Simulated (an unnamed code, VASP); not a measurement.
One calculation of Re2Br, two programs

INCAR

```
PREC = Accurate ; ENCUT = 600
EDIFF = 1E-7 ; ISMEAR = 0
SIGMA = 0.1 ; LREAL = False
LASPH = True ; NELM = 80
ALGO = Normal ; ISIF = 3
LWAVE = False ; LCHARG = False
GGA = PE ; IBRION = 2
NSW = 90 ; EDIFFG = -0.04
```

The input KPOINTS:

```
Automatic mesh
0
Gamma
  6 6 6
```

File POSCAR:

```
Re2Br
1.0
    1.7937208377      1.0356052085      5.4174957868
   -1.7937208377      1.0356052085      5.4174957868
    0.0000000000     -2.0712104170      5.4174957868
Re Br
2 1
Direct
    0.7500000000      0.7500000000      0.7500000000
    0.2500000000      0.2500000000      0.2500000000
    0.0000000000      0.0000000000      0.0000000000
```

Input for the unnamed code:

```yaml
crystal:
  lattice:
    - [1.7937208377, 1.0356052085, 5.4174957868]
    - [-1.7937208377, 1.0356052085, 5.4174957868]
    - [0.0, -2.071210417, 5.4174957868]
  atoms:
    - { symbol: Re, position: [0.75, 0.75, 0.75] }
    - { symbol: Re, position: [0.25, 0.25, 0.25] }
    - { symbol: Br, position: [0.0, 0.0, 0.0] }
basis:
  ecutwfc: 420
kpoints:
  mp_grid: { grid: [6, 6, 6] }
hamiltonian:
  xc: pbe
scf:
  occupations: { method: gaussian, width: 0.1 }
  lower_state_search: "off"
output:
  forces: true
  stress: true
  eigenvalues: true
relax:
  adjacent_minimum: "off"
  f_tol: 0.04
  max_steps: 70
  cell: { stress_tol: 0.4 }
```

Alike in both runs: task relaxation of cell and atoms; functional PBE; k mesh 6 × 6 × 6; occupations gaussian, width 0.1 eV; no spin polarisation.

```csv
,VASP,unnamed code
version,VASP 6.6.1,unnamed code
potentials or method,"VASP PAW PBE potentials, release 64 (Re, Br)","scalar-relativistic, plane waves, PAW"
plane-wave cutoff (eV),600,420
valence electrons in the cell,21,37
```

VASP gave:

| Item | Value |
| --- | --- |
| gap on the k mesh at the Fermi level, each at its own relaxed structure (eV) | none |
| relaxed volume (Å³/atom) | 20.69 |
| relaxed length of the cell vector where the two differ most in proportion (Å) | 6.355 |

Which values does the unnamed code return?

gap on the k mesh at the Fermi level, each at its own relaxed structure (eV): none; relaxed volume (Å³/atom): 20.69; relaxed length of the cell vector where the two differ most in proportion (Å): 6.359.

A gap of «none» marks a metal or a gap that the smearing closes. VASP's potentials hold 21 valence electrons a cell and the unnamed code's 37, so a difference there can come from the potentials and not from the codes.

Neither program's run includes spin-orbit coupling.

Cost of the runs:

|  | unnamed code | VASP |
| --- | --- | --- |
| wall time | 55 s | not given |
| run on | 1 thread | 1 core |
| processor | AMD EPYC 7R43 (Zen 3) | Intel Xeon Platinum 8259CL (Skylake/Cascade Lake) |
| launch command | `dft run input.yaml --threads 1 --pin off --max-ram 2560MiB --backend cpu --events-out ev --progress --plain --runs-dir out` | `mpirun -np 1 vasp_std > vasp.out` |

Each time is that of a single run on a shared host, so it is rough. The unnamed code's time covers its whole relaxation, of 11 steps. The unnamed code was a development build. These times show the scale of the cost.
